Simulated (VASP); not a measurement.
## NaLi3S: single point with PBEsol

The system is NaLi3S.

```
CELL_PARAMETERS angstrom
4.85873 0.00000 0.00000
0.00000 4.85873 0.00000
0.00000 0.00000 4.85873
ATOMIC_POSITIONS crystal
Na 0.50000 0.50000 0.50000
Li 0.00000 0.50000 0.50000
Li 0.50000 0.00000 0.50000
Li 0.50000 0.50000 0.00000
S 0.00000 0.00000 0.00000
```

```yaml
Program: VASP 6.6.1
Task: single point
Functional: PBEsol
Potentials_or_basis: VASP PAW PBE potentials, release 64 (Na_pv, Li_sv, S)
Cutoff: 750 eV
k_mesh: 8 × 8 × 8
Occupations: methfessel-paxton, width 0.02 eV
Spin: no spin polarisation
```

The pressure is -0.5 GPa. The band gap on the k mesh is 0.10 eV.

Levels at points of the mesh, in eV from the valence-band top:
```tsv
k point	band 9	band 10	band 11	band 12	band 13	band 14
(0.00, 0.00, 0.00)	-1.85	-1.85	-1.85	2.41	2.41	2.41
(0.50, 0.00, 0.00)	-1.57	-1.57	-0.19	0.28	1.86	1.86
(0.50, 0.50, 0.00)	-2.70	-1.38	-1.38	1.40	2.42	2.42
(0.50, 0.50, 0.50)	-2.46	-2.46	-0.85	1.17	1.17	1.17
```

It took 120 s on 1 thread of Intel Xeon 8481C, with other jobs on the host, peak memory 0.38 GiB.

Caveat: the PAW data sets were made with another functional, which shifts forces and pressure a little. A k mesh can miss the band edges.
